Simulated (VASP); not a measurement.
A run of VASP 6.6.1:

INCAR

```
ALGO = Normal
EDIFF = 1E-6
ENCUT = 600
GGA_COMPAT = F
ISIF = 2
ISMEAR = 0
LASPH = T
LCHARG = F
LREAL = F
LWAVE = F
NBANDS = 27
NELM = 120
PREC = Accurate
SIGMA = 0.02
```

The input KPOINTS:

```
k-points
0
Gamma
  6 6 6
```

POSCAR

```
BaHfO3
1.0
    4.0685612896      0.0000000000      0.0000000000
    0.0000000000      4.0685612896      0.0000000000
    0.0000000000      0.0000000000      4.1483313717
Ba O Hf
1 3 1
Direct
    0.0000000000      0.0000000000      0.0000000000
    0.5000000000      0.5000000000      0.0000000000
    0.0000000000      0.5000000000      0.5000000000
    0.5000000000      0.0000000000      0.5000000000
    0.5000000000      0.5000000000      0.5000000000
```

Potentials or basis: VASP PAW LDA potentials, release 64 (Ba_sv, O, Hf_pv).

Command:

```sh
$ cat potpaw_LDA.64/Ba_sv/POTCAR potpaw_LDA.64/O/POTCAR potpaw_LDA.64/Hf_pv/POTCAR > POTCAR
$ mpirun -np 1 vasp_std > vasp.out
```

Hardware: 1 thread of Intel(R) Xeon(R) Processor (Emerald Rapids), with other jobs on the host.

**Question.** Estimate the wall time of this run.

**Answer.** Wall time 96 s on 1 thread of Intel(R) Xeon(R) Processor (Emerald Rapids) (shared host), peak memory 0.24 GiB. Counts: scf iterations 13, k points 40.
